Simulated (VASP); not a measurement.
# NaB4 (Pmmm) in VASP: relaxation of cell and atoms with PBE

Aim: the relaxation of cell and atoms of NaB4 with PBE.

Program: VASP 6.6.1. These are calculated values, not measurements. Logs are shortened: lines on timing, memory, paths and dates and some standing lists are left out, and cuts for length are marked.

### Step 1. The cell of the first run

The structure is orthorhombic, space group Pmmm (No. 47). The conventional cell has a = 2.912 Å, b = 3.028 Å, c = 5.558 Å, α = 90.00°, β = 90.00°, γ = 90.00°. Na (site symmetry mmm) has 6 B at 1.88 to 2.04 Å within 2.5 Å. B (site symmetry mm2) has 2 B at 1.69 Å and 2 Na at 1.88 Å within 2.2 Å. Within 2.1 Å of B (site symmetry mm2) lie 3 B at 1.48 to 1.69 Å and 1 Na at 2.04 Å.

The cell was generated, and may not be a known phase.

### Step 2. Relaxation of cell and atoms, PBE

File INCAR:

```
SYSTEM = NaB4
  PREC = Accurate
  ENCUT = 500
  EDIFF = 1E-7
  ISMEAR = 0
  SIGMA = 0.2
  LREAL = .False.
  LASPH = .True.
  NELM = 120
  ALGO = Normal
  ISIF = 3
  LWAVE = .False.
  LCHARG = .False.
  GGA = PE
  IBRION = 2
  NSW = 36
  EDIFFG = -0.08
  GGA_COMPAT = .False.
  NELMIN = 4
```

File KPOINTS:

```
regular mesh
0
Gamma
  6 5 3
  0 0 0
```

File POSCAR:

```
NaB4
1.0
    2.9121753900      0.0000000000      0.0000000000
    0.0000000000      3.0278211600      0.0000000000
    0.0000000000      0.0000000000      5.5577680500
Na B
1 4
Direct
    0.0000000000      0.5000000000      0.0000000000
    0.5000000000      0.5000000000      0.2135723000
    0.5000000000      0.5000000000      0.7864277000
    0.0000000000      0.5000000000      0.3665363400
    0.0000000000      0.5000000000      0.6334636600
```

Potentials or basis: VASP PAW PBE potentials, release 64 (Na_pv, B).

Run with:

```bash
$ cat potpaw_PBE.64/Na_pv/POTCAR potpaw_PBE.64/B/POTCAR > POTCAR
$ mpirun -np 1 vasp_std > vasp.out
```

OUTCAR:

```text
SYSTEM = NaB4
   PREC = Accurate
   ENCUT = 500
   EDIFF = 1E-7
   ISMEAR = 0
   LREAL = .False.
   LASPH = .True.
   NELM = 120
   ISIF = 3
   GGA = PE
   IBRION = 2
   NSW = 36
   EDIFFG = -0.08
   NELMIN = 4

 ion  position               nearest neighbor table
   1  0.000  0.500  0.000-   2 1.88   3 1.88   2 1.88   3 1.88   4 2.04   5 2.04
   2  0.500  0.500  0.214-   4 1.69   4 1.69   1 1.88   1 1.88
   3  0.500  0.500  0.786-   5 1.69   5 1.69   1 1.88   1 1.88
   4  0.000  0.500  0.367-   5 1.48   2 1.69   2 1.69   1 2.04
   5  0.000  0.500  0.633-   4 1.48   3 1.69   3 1.69   1 2.04

  LATTYP: Found a simple orthorhombic cell.
 ALAT       =     2.9121753900
 B/A-ratio  =     1.0397111281
 C/A-ratio  =     1.9084592463

  Lattice vectors:

 A1 = (   2.9121753900,   0.0000000000,   0.0000000000)
 A2 = (   0.0000000000,   3.0278211600,   0.0000000000)
 A3 = (   0.0000000000,   0.0000000000,   5.5577680500)

Analysis of symmetry for initial positions (statically):
=====================================================================
 Subroutine PRICEL returns:
 Original cell was already a primitive cell.

 Routine SETGRP: Setting up the symmetry group for a
 simple orthorhombic supercell.

 Subroutine GETGRP returns: Found  8 space group operations
 (whereof  8 operations were pure point group operations)
 out of a pool of  8 trial point group operations.

The static configuration has the point symmetry D_2h.

Analysis of symmetry for dynamics (positions and initial velocities):
=====================================================================
 Subroutine PRICEL returns:
 Original cell was already a primitive cell.

 Routine SETGRP: Setting up the symmetry group for a
 simple orthorhombic supercell.

 Subroutine GETGRP returns: Found  8 space group operations
 (whereof  8 operations were pure point group operations)
 out of a pool of  8 trial point group operations.

The dynamic configuration has the point symmetry D_2h.

 Subroutine INISYM returns: Found  8 space group operations
 (whereof  8 operations are pure point group operations),
 and found     1 'primitive' translations

----------------------------------------------------------------------------------------

                                     Primitive cell

  volume of cell :      49.0059

  direct lattice vectors                    reciprocal lattice vectors
     2.912175390  0.000000000  0.000000000     0.343385911  0.000000000  0.000000000
     0.000000000  3.027821160  0.000000000     0.000000000  0.330270497  0.000000000
     0.000000000  0.000000000  5.557768050     0.000000000  0.000000000  0.179928344

  length of vectors
     2.912175390  3.027821160  5.557768050     0.343385911  0.330270497  0.179928344

  position of ions in fractional coordinates (direct lattice)
     0.000000000  0.500000000  0.000000000
[... 78 lines left out ...]
   LNONCOLLINEAR =      F non collinear calculations
   LSORBIT =      F    spin-orbit coupling
   LASPH  =      T    aspherical Exc in radial PAW
   ENCUT  =  500.0 eV  36.75 Ry    6.06 a.u.   5.31  5.52 10.13*2*pi/ulx,y,z
   NELM   =    120;   NELMIN=  4; NELMDL= -5     # of ELM steps
   EDIFF  = 0.1E-06   stopping-criterion for ELM
   LREAL  =      F    real-space projection
   EDIFFG = -.8E-01   stopping-criterion for IOM
   NSW    =     36    number of steps for IOM
   IBRION =      2    ionic relax: 0-MD 1-quasi-New 2-CG
   NFREE  =      1    steps in history (QN), initial steepest desc. (CG)
   ISIF   =      3    stress and relaxation
   ISYM   =      2    0-nonsym 1-usesym 2-fastsym
   POTIM  = 0.5000    time-step for ionic-motion
   TEBEG  =    0.0;   TEEND  =   0.0 temperature during run
   PSTRESS=    0.0 pullay stress
   NELECT =      19.0000    total number of electrons
   NUPDOWN=      -1.0000    fix difference up-down
   EMIN   =  10.00;   EMAX   =-10.00  energy-range for DOS
   EFERMI =   0.00;   METHOD = LEGACY
   ISMEAR =     0;   SIGMA  =   0.20  broadening in eV -4-tet -1-fermi 0-gaus
   EFERMI_NEDOS =   21; number of points for ismear=-14 and -15
   IALGO  =     38    algorithm
   IMIX   =      4    mixing-type and parameters
     AMIX     =   0.40;   BMIX     =  1.00
     AMIX_MAG =   1.60;   BMIX_MAG =  1.00
  volume/ion in A,a.u.               =       9.80        66.14
  Fermi-wavevector in a.u.,A,eV,Ry     =   1.193741  2.255843 19.388529  1.425017
  Thomas-Fermi vector in A             =   2.329748
   LORBIT       =      0    0 simple, 1 ext, 2 COOP (PROOUT), +10 PAW based schemes
   GGA     = PE    functional components
   LHFCALC =     F    Hartree Fock is set to
   AEXX    =    0.0000 exact exchange contribution
   IVDW    =     0    specifies the selected vdW correction
   LEPSILON=     F    determine dielectric tensor
   LRPA    =     F    only Hartree local field effects (RPA)
 conjugate gradient relaxation of ions
 non-spin polarized calculation
 Gauss-broadening in eV      SIGMA  =   0.20
  energy-cutoff  :      500.00
  volume of cell :       49.01
 maximum number of plane-waves:      1262
 NGX is ok and might be reduce to    24

--------------------------------------- Ionic step        1  -------------------------------------------

 number of electron      19.0000001 magnetization

 Free energy of the ion-electron system (eV)
  ---------------------------------------------------
  ext. energy  EPLUGINS =         0.00000000
  ---------------------------------------------------
  free energy    TOTEN  =       -17.16807559 eV

  energy without entropy =      -17.13036588  energy(sigma->0) =      -17.14922073

 E-fermi :   3.1670     XC(G=0): -10.3385

 val. band max:        2.9446379727   @ k =   0.1667   0.4000   0.0000
 cond. band min:       3.1706155348   @ k =   0.5000   0.4000   0.3333
 fundamental gap:      0.2259775622
 Fermi energy:         3.1670325124
[... 874 lines left out ...]
  band No.  band energies     occupation
      1     -21.2835      2.00000
      2     -21.1869      2.00000
      3     -21.1290      2.00000
      4      -4.3683      2.00000
      5      -4.0193      2.00000
      6      -2.9671      2.00000
      7      -2.8145      2.00000
      8       1.3134      2.00000
      9       1.5566      2.00000
     10       1.8842      1.99990
     11       2.4952      0.67374
     12       2.9068      0.00086
     13       3.6025      0.00000

[... ionic steps 4 to 9 ...]

--------------------------------------- Ionic step       10  -------------------------------------------

 number of electron      18.9999994 magnetization

------------------------ aborting loop because EDIFF is reached ----------------------------------------
[... 73 lines left out ...]
--------------------------------------- Ionic step       12  -------------------------------------------

 number of electron      18.9999990 magnetization

 Free energy of the ion-electron system (eV)
  ---------------------------------------------------
  ext. energy  EPLUGINS =         0.00000000
  ---------------------------------------------------
  free energy    TOTEN  =       -24.39198059 eV

  energy without entropy =      -24.36667352  energy(sigma->0) =      -24.37932705

 E-fermi :   3.3943     XC(G=0):  -9.6516

 val. band max:        3.3781254715   @ k =   0.3333   0.2000   0.3333
 cond. band min:       3.4047815365   @ k =   0.5000   0.4000   0.0000
 fundamental gap:      0.0266560651
 Fermi energy:         3.3942928090
[... 414 lines left out ...]
  FREE ENERGIE OF THE ION-ELECTRON SYSTEM (eV)
  ---------------------------------------------------
  free  energy   TOTEN  =       -24.3919805883 eV

  energy  without entropy=      -24.3666735181  energy(sigma->0) =      -24.37932705

 reached required accuracy - stopping structural energy minimisation
```

It took 2.9 min on 1 thread of Intel Xeon 8259CL, shared host; peak memory 0.16 GiB.

Results:

```yaml
Free_energy: -24.3920 eV
Relaxed_volume: 11.89 Å³/atom
Relaxed_cell: a = 3.149 Å, b = 2.660 Å, c = 7.094 Å, α = 90.00°, β = 90.00°, γ = 90.00°
Space_group_after_relaxing_to_0.1_Å: Pmmm (No. 47)
Energy_gained_by_relaxing: 1444.8 meV/atom
Ionic_steps: 12
Pressure_after_relaxing: 0.2 GPa
Largest_force_after_relaxing: 0.028 eV/Å
Band_gap_on_the_k_mesh: zero (an odd number of electrons rules out a gap without spin polarisation)
```

Forces in eV/Å, atoms in the order of the input:
```
Na   0.000  0.000  0.000
B    0.000  0.000  0.007
B    0.000  0.000 -0.007
B    0.000  0.000  0.028
B    0.000  0.000 -0.028
```

Stress tensor (GPa, compression positive):
```
 0.32  0.00  0.00
 0.00  0.89  0.00
 0.00  0.00 -0.55
```

The path:
| step | energy change (eV) | largest force (eV/Å) | pressure (GPa) | volume (Å³) |
| --- | --- | --- | --- | --- |
| 1 | 0.0000 | 5.2392 | 54.70 | 49.01 |
| 2 | -3.7414 | 1.7943 | -20.55 | 75.11 |
| 3 | -4.7375 | 3.1311 | -9.14 | 64.75 |
| 4 | -4.7402 | 3.2093 | -8.23 | 64.24 |
| 5 | -6.2100 | 2.2879 | -4.79 | 61.92 |
| 6 | -6.7540 | 1.1659 | 2.05 | 59.93 |
| 7 | -6.7770 | 1.1377 | 5.16 | 59.27 |
| 8 | -7.1522 | 0.3357 | -5.05 | 61.31 |
| 9 | -7.1697 | 0.4946 | -3.60 | 60.96 |
| 10 | -7.2182 | 0.1367 | 1.03 | 58.92 |
| 11 | -7.2214 | 0.0246 | 0.04 | 59.31 |
| 12 | -7.2239 | 0.0285 | 0.22 | 59.43 |

Final structure:
```cif
data_structure
_symmetry_space_group_name_H-M 'P 1'
_symmetry_Int_Tables_number 1
_cell_length_a 3.1490
_cell_length_b 2.6602
_cell_length_c 7.0943
_cell_angle_alpha 90.000
_cell_angle_beta 90.000
_cell_angle_gamma 90.000
_cell_volume 59.43
loop_
_atom_site_label
_atom_site_type_symbol
_atom_site_fract_x
_atom_site_fract_y
_atom_site_fract_z
_atom_site_occupancy
Na1 Na 0.00000 0.50000 0.00000 1
B1 B 0.50000 0.50000 0.32222 1
B2 B 0.50000 0.50000 0.67778 1
B3 B 0.00000 0.50000 0.37130 1
B4 B 0.00000 0.50000 0.62870 1
```

Caveat: the k points lie up to 0.47 Å⁻¹ apart in the final cell, too coarse for converged energies and pressures of a metal; the volume moved by over 15 % at a fixed basis, so the end points are rough; an odd number of electrons without spin polarisation forces a metal; a magnetic or distorted state may lie lower.

The gap in the log of VASP goes by the Fermi energy; the results here count the filled bands.